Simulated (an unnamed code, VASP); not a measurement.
FePt in VASP and in the unnamed code

```xyz
2
Lattice="3.0588 0.0000 0.0000 0.0000 3.0588 0.0000 0.0000 0.0000 3.0588" Properties=species:S:1:pos:R:3 pbc="T T T"
Fe    0.0000    0.0000    0.0000
Pt    1.5294    1.5294    1.5294
```

Alike in both runs: functional PBE; k mesh 18 × 18 × 18; occupations gaussian, width 0.1 eV; collinear spin.

The unnamed code relaxed the structure, and its values are those at the end. VASP's run is a single point on that final structure, the one shown.

|  | VASP | unnamed code |
| --- | --- | --- |
| version | VASP 6.6.1 | unnamed code |
| potentials or method | VASP PAW PBE potentials, release 64 (Fe, Pt) | scalar-relativistic, plane waves, PAW |
| plane-wave cutoff (eV) | 520 | 420 |
| valence electrons in the cell | 18 | 34 |

The unnamed code gave:

```
gap on the k mesh at the Fermi level (eV)                     : none
pressure (GPa)                                                : 0.0
net moment per atom (μB)                                      : 1.72
size of the moment on the site where the two differ most (μB) : 0.38
```

Problem. What did VASP give for the same quantities?

Solution. gap on the k mesh at the Fermi level (eV): none; pressure (GPa): -0.5; net moment per atom (μB): 1.71; size of the moment on the site where the two differ most (μB): 0.34.

Site moments also hang on the region over which each program counts them. A gap of «none» marks a metal or a gap that the smearing closes. VASP's potentials hold 18 valence electrons a cell and the unnamed code's 34, so a difference there can come from the potentials and not from the codes.

Spin-orbit coupling is off throughout.

Run times:

- unnamed code: 42 s of wall time on 1 thread of an Intel Xeon 6975P-C (Granite Rapids), started by `dft run input.yaml --threads 1 --pin off --max-ram 2560MiB --backend cpu --events-out ev --progress --plain --runs-dir out`.

Each run was timed once on a host shared with other jobs, which can slow it. The unnamed code's time covers its whole relaxation, of 4 steps. The unnamed code was a development build. These times show the scale of the cost.
